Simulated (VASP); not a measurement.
Here is a VASP 6.6.1 calculation.

INCAR

```
SYSTEM = CoW3
PREC = Accurate
ENCUT = 690
EDIFF = 1E-6
ISMEAR = -1
SIGMA = 0.05
LREAL = .False.
LASPH = .True.
NELM = 200
ALGO = Normal
ISIF = 2
LWAVE = .False.
LCHARG = .False.
ISPIN = 2
MAGMOM = 0 0 0 4
LORBIT = 11
NUPDOWN = 4.0
LMAXMIX = 4
GGA = PS
NBANDS = 42
GGA_COMPAT = .False.
```

KPOINTS

```
regular mesh
0
Gamma
  6 6 6
  0 0 0
```

File POSCAR:

```
CoW3
1.0
    3.9073510000      0.0000000000      0.0000000000
    0.0000000000      3.9073510000      0.0000000000
    0.0000000000      0.0000000000      3.9073510000
W Co
3 1
Direct
    0.5000000000      0.5000000000      0.0000000000
    0.5000000000      0.0000000000      0.5000000000
    0.0000000000      0.5000000000      0.5000000000
    0.0000000000      0.0000000000      0.0000000000
```

Potentials or basis: VASP PAW PBE potentials, release 64 (W_sv, Co_sv).

Run with:

```bash
$ cat potpaw_PBE.64/W_sv/POTCAR potpaw_PBE.64/Co_sv/POTCAR > POTCAR
$ mpirun -np 1 vasp_std > vasp.out
```

Q: Predict the pressure.

A: -2.2 GPa.

Caveat: the PAW data sets were made with another functional, which shifts forces and pressure a little; the total moment is fixed, so each spin has its own Fermi level and the state may be an excited one.

Run time: the PBEsol single point behind this (4 atoms in its input) took 91 s (wall time) on one MPI rank of Intel Xeon 6975P-C (Granite Rapids). The host was shared, so the time is rough.
